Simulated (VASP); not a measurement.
# AgCl (Fm-3m) in VASP: elastic constants with PBEsol

Aim: the elastic constants of AgCl with PBEsol.

Program: VASP 6.6.1. These are calculated values, not measurements. Logs are shortened: lines on timing, memory, paths and dates and some standing lists are left out, and cuts for length are marked.

## (1) The cell of the first run

The structure is cubic, space group Fm-3m (No. 225). The conventional cell has a = 5.362 Å, b = 5.362 Å, c = 5.362 Å, α = 90.00°, β = 90.00°, γ = 90.00°. Ag (site symmetry m-3m) has 6 Cl at 2.68 Å within 3.5 Å. Within 3.5 Å of Cl (site symmetry m-3m) lie 6 Ag at 2.68 Å.

## (2) Elastic constants, PBEsol

The input, INCAR:

```
PREC = Accurate ; ENCUT = 600
EDIFF = 1E-8 ; ISMEAR = 0
SIGMA = 0.01 ; LREAL = False
LASPH = True ; NELM = 100
ALGO = Normal ; ISIF = 3
LWAVE = False ; LCHARG = True
GGA = PS ; IBRION = 6
NFREE = 2 ; POTIM = 0.015
NSW = 1
```

The input, KPOINTS:

```
Automatic mesh
0
Gamma
  10 10 10
```

The input, POSCAR:

```
AgCl
1.0
    0.0000000000      2.6811000000      2.6811000000
    2.6811000000      0.0000000000      2.6811000000
    2.6811000000      2.6811000000      0.0000000000
Ag Cl
1 1
Direct
    0.0000000000      0.0000000000      0.0000000000
    0.5000000000      0.5000000000      0.5000000000
```

Potentials or basis: VASP PAW PBE potentials, release 64 (Ag, Cl).

Command:

```console
cat potpaw_PBE.64/Ag/POTCAR potpaw_PBE.64/Cl/POTCAR > POTCAR
mpirun -np 1 vasp_std > vasp.out
```

OUTCAR:

```text
PREC = Accurate
   ENCUT = 600
   EDIFF = 1E-8
   ISMEAR = 0
   LREAL = False
   LASPH = True
   NELM = 100
   ISIF = 3
   GGA = PS
   IBRION = 6
   NFREE = 2
   POTIM = 0.015
   NSW = 1

 ion  position               nearest neighbor table
   1  0.000  0.000  0.000-   2 2.68   2 2.68   2 2.68   2 2.68   2 2.68   2 2.68
   2  0.500  0.500  0.500-   1 2.68   1 2.68   1 2.68   1 2.68   1 2.68   1 2.68

  LATTYP: Found a face centered cubic cell.
 ALAT       =     5.3622000000

  Lattice vectors:

 A1 = (   0.0000000000,   2.6811000000,   2.6811000000)
 A2 = (   2.6811000000,   0.0000000000,   2.6811000000)
 A3 = (   2.6811000000,   2.6811000000,   0.0000000000)

Analysis of symmetry for initial positions (statically):
=====================================================================
 Subroutine PRICEL returns:
 Original cell was already a primitive cell.

 Routine SETGRP: Setting up the symmetry group for a
 face centered cubic supercell.

 Subroutine GETGRP returns: Found 48 space group operations
 (whereof 48 operations were pure point group operations)
 out of a pool of 48 trial point group operations.

The static configuration has the point symmetry O_h .

Analysis of symmetry for dynamics (positions and initial velocities):
=====================================================================
 Subroutine PRICEL returns:
 Original cell was already a primitive cell.

 Routine SETGRP: Setting up the symmetry group for a
 face centered cubic supercell.

 Subroutine GETGRP returns: Found 48 space group operations
 (whereof 48 operations were pure point group operations)
 out of a pool of 48 trial point group operations.

The dynamic configuration has the point symmetry O_h .

 Subroutine INISYM returns: Found 48 space group operations
 (whereof 48 operations are pure point group operations),
 and found     1 'primitive' translations

----------------------------------------------------------------------------------------

                                     Primitive cell

  volume of cell :      38.5451

  direct lattice vectors                    reciprocal lattice vectors
     0.000000000  2.681100000  2.681100000    -0.186490620  0.186490620  0.186490620
     2.681100000  0.000000000  2.681100000     0.186490620 -0.186490620  0.186490620
     2.681100000  2.681100000  0.000000000     0.186490620  0.186490620 -0.186490620

  length of vectors
     3.791647982  3.791647982  3.791647982     0.323011228  0.323011228  0.323011228

  position of ions in fractional coordinates (direct lattice)
     0.000000000  0.000000000  0.000000000
     0.500000000  0.500000000  0.500000000

  ion indices of the primitive-cell ions
   primitive index   ion index
                 1           1
                 2           2

----------------------------------------------------------------------------------------

 KPOINTS: Automatic mesh

Automatic generation of k-mesh.
 Grid dimensions read from file:
 generate k-points for:   10   10   10

 Generating k-lattice:

  Cartesian coordinates                     Fractional coordinates (reciprocal lattice)
    -0.018649062  0.018649062  0.018649062     0.100000000  0.000000000  0.000000000
     0.018649062 -0.018649062  0.018649062     0.000000000  0.100000000  0.000000000
[... 108 lines left out ...]

------------------------ aborting loop because EDIFF is reached ----------------------------------------

  FORCE on cell =-STRESS in cart. coord.  units (eV):
  Direction    XX          YY          ZZ          XY          YZ          ZX
  --------------------------------------------------------------------------------------
  -------------------------------------------------------------------------------------
  Total        0.7121407      0.7121407      0.7121407      0.0000000     -0.0000000     -0.0000000
  in kB       29.6010659     29.6010659     29.6010659      0.0000000     -0.0000000     -0.0000000
  external PRESSURE =      29.6010659 kB  Pullay stress =       0.0000000 kB
[... 89 lines left out ...]
  FREE ENERGIE OF THE ION-ELECTRON SYSTEM (eV)
  ---------------------------------------------------
  free  energy   TOTEN  =        -6.0310468781 eV

  energy  without entropy=       -6.0310468781  energy(sigma->0) =       -6.03104688

[... ionic steps 4 to 14 ...]

--------------------------------------- Ionic step       15  -------------------------------------------

 number of electron      17.9999998 magnetization

------------------------ aborting loop because EDIFF is reached ----------------------------------------
[... 67 lines left out ...]
--------------------------------------- Ionic step       17  -------------------------------------------

 number of electron      17.9999997 magnetization

 Free energy of the ion-electron system (eV)
  ---------------------------------------------------
  ext. energy  EPLUGINS =         0.00000000
  ---------------------------------------------------
  free energy    TOTEN  =        -6.04456756 eV

  energy without entropy =       -6.04456756  energy(sigma->0) =       -6.04456756

 E-fermi :   5.1386     XC(G=0): -10.7525

 val. band max:        5.0710345836   @ k =   0.5000   0.0000   0.0000
 cond. band min:       5.7993861088   @ k =   0.0000   0.0000   0.0000
 fundamental gap:      0.7283515252
 Fermi energy:         5.1386390637

 k-point     1 :       0.0000    0.0000    0.0000
  band No.  band energies     occupation
      1     -10.8002      2.00000
      2       2.1241      2.00000
      3       2.1241      2.00000
      4       2.1323      2.00000
      5       2.1499      2.00000
      6       2.1793      2.00000
      7       2.3130      2.00000
      8       2.3130      2.00000
      9       2.3340      2.00000
     10       5.7994      0.00000
     11      15.7748      0.00000
     12      15.7756      0.00000
     13      15.7756      0.00000
[... 354 lines left out ...]
  band No.  band energies     occupation
      1     -10.2738      2.00000
      2      -0.3766      2.00000
      3       0.9986      2.00000
      4       1.1291      2.00000
      5       1.9736      2.00000
      6       2.5589      2.00000
      7       2.9013      2.00000
      8       3.0723      2.00000
      9       3.5613      2.00000
     10       8.2072      0.00000
     11      12.4584      0.00000
     12      13.0168      0.00000
     13      15.4541      0.00000

 [... further k-points ...]
[... 5 lines left out ...]
  --------------------------------------------------------------------------------------
  -------------------------------------------------------------------------------------
  Total        0.7164038      0.7123389      0.7123389     -0.0000000     -0.0000000      0.0000000
  in kB       29.7782662     29.6093065     29.6093065     -0.0000000     -0.0000000      0.0000000
  external PRESSURE =      29.6656264 kB  Pullay stress =       0.0000000 kB
[... 17 lines left out ...]
  FREE ENERGIE OF THE ION-ELECTRON SYSTEM (eV)
  ---------------------------------------------------
  free  energy   TOTEN  =        -6.0445675579 eV

  energy  without entropy=       -6.0445675579  energy(sigma->0) =       -6.04456756

 INTERNAL STRAIN TENSORS FROM STRAINED CELLS
 ============================================

 INTERNAL STRAIN TENSOR FOR ION    1 for displacements in x,y,z  (eV/Angst):
          X           Y           Z          XY          YZ          ZX
  --------------------------------------------------------------------------------
  x     0.00000     0.00000     0.00000     0.00000     0.00000    -0.00000
  y    -0.00000     0.00000    -0.00000    -0.00000     0.00000    -0.00000
  z    -0.00000    -0.00000    -0.00000     0.00000     0.00000    -0.00000

 INTERNAL STRAIN TENSORS FROM DISPLACED ATOMS
 ============================================

 INTERNAL STRAIN TENSOR FOR ION    1 for displacements in x,y,z  (eV/Angst):
          X           Y           Z          XY          YZ          ZX
  --------------------------------------------------------------------------------
  x     0.00000     0.00000     0.00000     0.00000     0.00000     0.00000
  y     0.00000     0.00000     0.00000     0.00000     0.00000     0.00000
  z     0.00000     0.00000     0.00000     0.00000     0.00000     0.00000

 INTERNAL STRAIN TENSOR FOR ION    2 for displacements in x,y,z  (eV/Angst):
          X           Y           Z          XY          YZ          ZX
  --------------------------------------------------------------------------------
  x     0.00000     0.00000     0.00000     0.00000     0.00000     0.00000
  y     0.00000     0.00000     0.00000     0.00000     0.00000     0.00000
  z     0.00000     0.00000     0.00000     0.00000     0.00000     0.00000

 Eigenvectors and eigenvalues of the dynamical matrix
 ----------------------------------------------------

   1 f  =    4.117320 THz    25.869886 2PiTHz  137.339017 cm-1    17.027860 meV
             X         Y         Z           dx          dy          dz
      0.000000  0.000000  0.000000     0.495528    0.035464   -0.013741
      2.681100  2.681100  2.681100    -0.865214   -0.061921    0.023992
[... 21 lines left out ...]
   6 f/i=    0.001780 THz     0.011182 2PiTHz    0.059361 cm-1     0.007360 meV
             X         Y         Z           dx          dy          dz
      0.000000  0.000000  0.000000    -0.746386   -0.441629    0.029624
      2.681100  2.681100  2.681100    -0.427473   -0.252931    0.016966

--------------------------------------------------------------------------------------------------------

 ELASTIC MODULI CONTR FROM IONIC RELAXATION (kBar)
 Direction    XX          YY          ZZ          XY          YZ          ZX
 --------------------------------------------------------------------------------
 XX           0.0000      0.0000      0.0000      0.0000      0.0000      0.0000
 YY           0.0000      0.0000      0.0000      0.0000      0.0000      0.0000
 ZZ           0.0000      0.0000      0.0000      0.0000      0.0000      0.0000
 XY           0.0000      0.0000      0.0000      0.0000      0.0000      0.0000
 YZ           0.0000      0.0000      0.0000      0.0000      0.0000      0.0000
 ZX           0.0000      0.0000      0.0000      0.0000      0.0000      0.0000
 --------------------------------------------------------------------------------

 TOTAL ELASTIC MODULI (kBar)
 Direction    XX          YY          ZZ          XY          YZ          ZX
 --------------------------------------------------------------------------------
 XX        1030.1503    528.4189    528.4189      0.0000     -0.0000      0.0000
 YY         528.4189   1030.1503    528.4189      0.0000      0.0000     -0.0000
 ZZ         528.4189    528.4189   1030.1503      0.0000     -0.0000     -0.0000
 XY           0.0000      0.0000      0.0000     28.4318     -0.0000      0.0000
 YZ          -0.0000      0.0000     -0.0000     -0.0000     28.4318      0.0000
 ZX           0.0000     -0.0000     -0.0000      0.0000      0.0000     28.4318
 --------------------------------------------------------------------------------
```

Wall time 21 min (1 thread of Oxide Virtual Turin-like, shared host); peak memory 0.39 GiB.

What came out:

- Elastic constants C11, C12, C44: 106, 56, 3 GPa
- Voigt bulk modulus: 73 GPa
- Highest phonon frequency at Γ, LO-TO splitting left out: 137 cm⁻¹

Phonon frequencies in cm⁻¹ (negative: imaginary):
```csv
q point,frequencies
"(0.000, 0.000, 0.000)",0 0 0 137 137 137
```

Elastic tensor in Voigt notation (GPa, in the Cartesian axes of the cell as first typed):
```
106  56  56   0   0   0
 56 106  56   0   0   0
 56  56 106   0   0   0
  0   0   0   3   0   0
  0   0   0   0   3   0
  0   0   0   0   0   3
```

Clamped-ion elastic tensor (GPa):
```
106  56  56   0   0   0
 56 106  56   0   0   0
 56  56 106   0   0   0
  0   0   0   3   0   0
  0   0   0   0   3   0
  0   0   0   0   0   3
```

On the elastic constants: the cell is under a pressure of 3.0 GPa, the mean of the first three numbers on the first "in kB" line of OUTCAR. VASP's IBRION = 6 tables leave the pressure out of the nine constants of the upper-left block (C11, C12, …, C33). This is a convention, and it matters only for a stressed cell: the moduli and the test of stability need the slopes of stress against strain, which include it. So 3.0 GPa was added to those nine, and the others, such as C44, are unchanged. That makes C11 106 GPa in place of 103, and the Voigt bulk modulus 73 GPa in place of 70. The table in the OUTCAR excerpt is as VASP printed it.

Caveat: the cell is under stress, which shifts elastic constants; the PAW data sets were made with another functional, which shifts forces and pressure a little.
